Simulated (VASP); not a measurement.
# SnIr3 (Im-3m) in VASP: further runs

Runs on SnIr3. Level: PBE. Tasks: single point, relaxation of cell and atoms.

Everything below comes from runs of VASP 6.6.1. Logs are shortened: lines on timing, memory, paths and dates and some standing lists are left out, and cuts for length are marked.

## 1. The cell of the first run

The structure is cubic, space group Im-3m (No. 229). Conventional cell: a = 5.297 Å, b = 5.297 Å, c = 5.297 Å, α = 90.00°, β = 90.00°, γ = 90.00°. Within 3.5 Å of Sn (site symmetry m-3m) lie 6 Ir at 2.65 Å. Within 3.5 Å of Ir (site symmetry 4/mmm) lie 2 Sn at 2.65 Å and 4 Ir at 2.65 Å.

The cell was generated, and may not be a known phase.

## 2. Single point, PBE

INCAR reads:

```
SYSTEM = SnIr3
PREC = Accurate
ENCUT = 500
EDIFF = 1E-6
ISMEAR = 0
SIGMA = 0.1
LREAL = .False.
LASPH = .True.
NELM = 120
ALGO = Normal
ISIF = 2
LWAVE = .False.
LCHARG = .False.
GGA = PE
NBANDS = 28
GGA_COMPAT = .False.
```

KPOINTS reads:

```
Automatic mesh
0
Gamma
  12 12 12
  0 0 0
```

POSCAR reads:

```
SnIr3
1.0
   -2.6482749736      2.6482749736      2.6482749736
    2.6482749736     -2.6482749736      2.6482749736
    2.6482749736      2.6482749736     -2.6482749736
Sn Ir
1 3
Direct
    0.0000000000      0.0000000000      0.0000000000
    0.0000000000      0.5000000000      0.5000000000
    0.5000000000      0.0000000000      0.5000000000
    0.5000000000      0.5000000000      0.0000000000
```

Potentials or basis: VASP PAW PBE potentials, release 64 (Sn_d, Ir).

Run with:

```sh
$ cat potpaw_PBE.64/Sn_d/POTCAR potpaw_PBE.64/Ir/POTCAR > POTCAR
$ mpirun -np 1 vasp_std > vasp.out
```

OUTCAR:

```text
SYSTEM = SnIr3
   PREC = Accurate
   ENCUT = 500
   EDIFF = 1E-6
   ISMEAR = 0
   LREAL = .False.
   LASPH = .True.
   NELM = 120
   ISIF = 2
   GGA = PE

 ion  position               nearest neighbor table
   1  0.000  0.000  0.000-   2 2.65   3 2.65   4 2.65   2 2.65   3 2.65   4 2.65
   2  0.000  0.500  0.500-   1 2.65   3 2.65   4 2.65   1 2.65   4 2.65   3 2.65
   3  0.500  0.000  0.500-   1 2.65   2 2.65   4 2.65   4 2.65   1 2.65   2 2.65
   4  0.500  0.500  0.000-   1 2.65   2 2.65   3 2.65   3 2.65   2 2.65   1 2.65

  LATTYP: Found a body centered cubic cell.
 ALAT       =     5.2965499472

  Lattice vectors:

 A1 = (  -2.6482749736,   2.6482749736,   2.6482749736)
 A2 = (   2.6482749736,  -2.6482749736,   2.6482749736)
 A3 = (   2.6482749736,   2.6482749736,  -2.6482749736)

Analysis of symmetry for initial positions (statically):
=====================================================================
 Subroutine PRICEL returns:
 Original cell was already a primitive cell.

 Routine SETGRP: Setting up the symmetry group for a
 body centered cubic supercell.

 Subroutine GETGRP returns: Found 48 space group operations
 (whereof 48 operations were pure point group operations)
 out of a pool of 48 trial point group operations.

The static configuration has the point symmetry O_h .

Analysis of symmetry for dynamics (positions and initial velocities):
=====================================================================
 Subroutine PRICEL returns:
 Original cell was already a primitive cell.

 Routine SETGRP: Setting up the symmetry group for a
 body centered cubic supercell.

 Subroutine GETGRP returns: Found 48 space group operations
 (whereof 48 operations were pure point group operations)
 out of a pool of 48 trial point group operations.

The dynamic configuration has the point symmetry O_h .

 Subroutine INISYM returns: Found 48 space group operations
 (whereof 48 operations are pure point group operations),
 and found     1 'primitive' translations

----------------------------------------------------------------------------------------

                                     Primitive cell

  volume of cell :      74.2932

  direct lattice vectors                    reciprocal lattice vectors
    -2.648274974  2.648274974  2.648274974     0.000000000  0.188802147  0.188802147
     2.648274974 -2.648274974  2.648274974     0.188802147  0.000000000  0.188802147
     2.648274974  2.648274974 -2.648274974     0.188802147  0.188802147  0.000000000

  length of vectors
     4.586946807  4.586946807  4.586946807     0.267006556  0.267006556  0.267006556

  position of ions in fractional coordinates (direct lattice)
     0.000000000  0.000000000  0.000000000
     0.000000000  0.500000000  0.500000000
     0.500000000  0.000000000  0.500000000
     0.500000000  0.500000000  0.000000000

  ion indices of the primitive-cell ions
   primitive index   ion index
                 1           1
                 2           2
                 3           3
                 4           4

----------------------------------------------------------------------------------------

 KPOINTS: Automatic mesh

Automatic generation of k-mesh.
 Grid dimensions read from file:
 generate k-points for:   12   12   12

 Generating k-lattice:

  Cartesian coordinates                     Fractional coordinates (reciprocal lattice)
     0.000000000  0.015733512  0.015733512     0.083333333  0.000000000  0.000000000
     0.015733512  0.000000000  0.015733512     0.000000000  0.083333333  0.000000000
     0.015733512  0.015733512  0.000000000     0.000000000  0.000000000  0.083333333

  Length of vectors
     0.022250546  0.022250546  0.022250546

  Shift w.r.t. Gamma in fractional coordinates (k-lattice)
     0.000000000  0.000000000  0.000000000

 Subroutine IBZKPT returns following result:
 ===========================================

 Found     72 irreducible k-points:

 Following reciprocal coordinates:
            Coordinates               Weight
  0.000000  0.000000  0.000000      1.000000
  0.083333  0.000000  0.000000     12.000000
  0.166667  0.000000  0.000000     12.000000
  0.250000  0.000000  0.000000     12.000000
  0.333333  0.000000  0.000000     12.000000
  0.416667  0.000000  0.000000     12.000000
[... 16 lines left out ...]
  0.333333  0.083333  0.083333     24.000000
  0.416667  0.083333  0.083333     12.000000
 [... further k-points ...]
   k-points           NKPTS =     72   k-points in BZ     NKDIM =     72   number of bands    NBANDS=     28
   number of dos      NEDOS =    301   number of ions     NIONS =      4
   total plane-waves  NPLWV =  46656
   dimension x,y,z NGX =    36 NGY =   36 NGZ =   36
   dimension x,y,z NGXF=    72 NGYF=   72 NGZF=   72
   ions per type =               1   3
   NGX,Y,Z   is equivalent  to a cutoff of  13.05, 13.05, 13.05 a.u.
   NGXF,Y,Z  is equivalent  to a cutoff of  26.10, 26.10, 26.10 a.u.
 SYSTEM =  SnIr3
   PREC   = accura    normal or accurate (medium, high low for compatibility)
   ISTART =      0    job   : 0-new  1-cont  2-samecut
   ICHARG =      2    charge: 1-file 2-atom 10-const
   ISPIN  =      1    spin polarized calculation?
   LNONCOLLINEAR =      F non collinear calculations
   LSORBIT =      F    spin-orbit coupling
   LASPH  =      T    aspherical Exc in radial PAW
   ENCUT  =  500.0 eV  36.75 Ry    6.06 a.u.   8.36  8.36  8.36*2*pi/ulx,y,z
   NELM   =    120;   NELMIN=  2; NELMDL= -5     # of ELM steps
   EDIFF  = 0.1E-05   stopping-criterion for ELM
   LREAL  =      F    real-space projection
   EDIFFG = 0.1E-04   stopping-criterion for IOM
   NSW    =      0    number of steps for IOM
   IBRION =     -1    ionic relax: 0-MD 1-quasi-New 2-CG
   NFREE  =      0    steps in history (QN), initial steepest desc. (CG)
   ISIF   =      2    stress and relaxation
   ISYM   =      2    0-nonsym 1-usesym 2-fastsym
   POTIM  = 0.5000    time-step for ionic-motion
   TEBEG  =    0.0;   TEEND  =   0.0 temperature during run
   PSTRESS=    0.0 pullay stress
   NELECT =      41.0000    total number of electrons
   NUPDOWN=      -1.0000    fix difference up-down
   EMIN   =  10.00;   EMAX   =-10.00  energy-range for DOS
   EFERMI =   0.00;   METHOD = LEGACY
   ISMEAR =     0;   SIGMA  =   0.10  broadening in eV -4-tet -1-fermi 0-gaus
   EFERMI_NEDOS =   21; number of points for ismear=-14 and -15
   IALGO  =     38    algorithm
   IMIX   =      4    mixing-type and parameters
     AMIX     =   0.40;   BMIX     =  1.00
     AMIX_MAG =   1.60;   BMIX_MAG =  1.00
  volume/ion in A,a.u.               =      18.57       125.34
  Fermi-wavevector in a.u.,A,eV,Ry     =   1.342826  2.537573 24.533772  1.803181
  Thomas-Fermi vector in A             =   2.470949
   LORBIT       =      0    0 simple, 1 ext, 2 COOP (PROOUT), +10 PAW based schemes
   GGA     = PE    functional components
   LHFCALC =     F    Hartree Fock is set to
   AEXX    =    0.0000 exact exchange contribution
   IVDW    =     0    specifies the selected vdW correction
   LEPSILON=     F    determine dielectric tensor
   LRPA    =     F    only Hartree local field effects (RPA)
 non-spin polarized calculation
 Gauss-broadening in eV      SIGMA  =   0.10
  energy-cutoff  :      500.00
  volume of cell :       74.29
 maximum number of plane-waves:      1926
 NGX is ok and might be reduce to    36

 number of electron      40.9999995 magnetization

 Free energy of the ion-electron system (eV)
  ---------------------------------------------------
  ext. energy  EPLUGINS =         0.00000000
  ---------------------------------------------------
  free energy    TOTEN  =       -27.16259326 eV

  energy without entropy =      -27.12110484  energy(sigma->0) =      -27.14184905

 E-fermi :   7.7505     XC(G=0): -12.2189

 val. band max:        7.7452633417   @ k =  -0.4167   0.5000   0.2500
 cond. band min:       7.7530374439   @ k =  -0.4167   0.4167   0.1667
 fundamental gap:      0.0077741022
 Fermi energy:         7.7505403524

 k-point     1 :       0.0000    0.0000    0.0000
  band No.  band energies     occupation
      1     -13.4328      2.00000
      2     -13.4328      2.00000
      3     -13.3087      2.00000
      4     -13.3087      2.00000
      5     -13.3087      2.00000
      6      -2.4657      2.00000
[... 20 lines left out ...]
     27      11.9223      0.00000
     28      12.9400      0.00000

 k-point     2 :       0.0833    0.0000    0.0000
  band No.  band energies     occupation
      1     -13.4316      2.00000
      2     -13.4290      2.00000
      3     -13.3084      2.00000
      4     -13.3078      2.00000
      5     -13.3077      2.00000
      6      -2.3805      2.00000
[... 20 lines left out ...]
     27      12.3862      0.00000
     28      13.2121      0.00000

 k-point     3 :       0.1667    0.0000    0.0000
  band No.  band energies     occupation
      1     -13.4284      2.00000
      2     -13.4187      2.00000
      3     -13.3078      2.00000
      4     -13.3055      2.00000
      5     -13.3051      2.00000
      6      -2.1293      2.00000
[... 20 lines left out ...]
     27      13.0094      0.00000
     28      13.9514      0.00000

 k-point     4 :       0.2500    0.0000    0.0000
  band No.  band energies     occupation
      1     -13.4240      2.00000
      2     -13.4045      2.00000
      3     -13.3068      2.00000
      4     -13.3024      2.00000
      5     -13.3016      2.00000
      6      -1.7278      2.00000
[... 578 lines left out ...]
     27      15.3347      0.00000
     28      16.0082      0.00000

 k-point    23 :       0.3333    0.0833    0.0833
  band No.  band energies     occupation
      1     -13.4067      2.00000
      2     -13.3796      2.00000
      3     -13.3036      2.00000
      4     -13.2974      2.00000
      5     -13.2947      2.00000
      6      -0.5247      2.00000
[... 20 lines left out ...]
     27      15.6342      0.00000
     28      16.5298      0.00000

 k-point    24 :       0.4167    0.0833    0.0833
  band No.  band energies     occupation
      1     -13.4056      2.00000
      2     -13.3758      2.00000
      3     -13.3034      2.00000
      4     -13.2963      2.00000
      5     -13.2943      2.00000
      6      -0.2487      2.00000
[... 20 lines left out ...]
     27      16.1277      0.00000
     28      16.5628      0.00000

 [... further k-points ...]

------------------------ aborting loop because EDIFF is reached ----------------------------------------

  FORCE on cell =-STRESS in cart. coord.  units (eV):
  Direction    XX          YY          ZZ          XY          YZ          ZX
  --------------------------------------------------------------------------------------
  -------------------------------------------------------------------------------------
  Total        0.0223918      0.0223918      0.0223918      0.0000000      0.0000000     -0.0000000
  in kB        0.4828913      0.4828913      0.4828913      0.0000000      0.0000000     -0.0000000
  external PRESSURE =       0.4828913 kB  Pullay stress =       0.0000000 kB

 VOLUME and BASIS-vectors are now :
 -----------------------------------------------------------------------------
  energy-cutoff  :      500.00
  volume of cell :       74.29
      direct lattice vectors                 reciprocal lattice vectors
    -2.648274974  2.648274974  2.648274974     0.000000000  0.188802147  0.188802147
     2.648274974 -2.648274974  2.648274974     0.188802147  0.000000000  0.188802147
     2.648274974  2.648274974 -2.648274974     0.188802147  0.188802147  0.000000000

 POSITION                                       TOTAL-FORCE (eV/Angst)
 -----------------------------------------------------------------------------------
      0.00000      0.00000      0.00000         0.000000     -0.000000      0.000000
      2.64827      0.00000      0.00000        -0.000000     -0.000000     -0.000000
      0.00000      2.64827      0.00000         0.000000      0.000000     -0.000000
      0.00000      0.00000      2.64827         0.000000      0.000000      0.000000
 -----------------------------------------------------------------------------------
    total drift:                                0.000000      0.000000     -0.000000

  FREE ENERGIE OF THE ION-ELECTRON SYSTEM (eV)
  ---------------------------------------------------
  free  energy   TOTEN  =       -27.1625932607 eV

  energy  without entropy=      -27.1211048432  energy(sigma->0) =      -27.14184905
```

It took 2.5 min on 1 thread of Intel Xeon 8481C, shared host; peak memory 0.29 GiB.

What came out:

- Free energy: -27.1626 eV
- Pressure: 0.0 GPa
- Band gap on the k mesh: zero (an odd number of electrons rules out a gap without spin polarisation)

Caveat: spin-orbit coupling is left out, which moves the levels of the heavy elements.

(Continued in part 2 of 2.)

The gap in the log of VASP goes by the Fermi energy; the results here count the filled bands.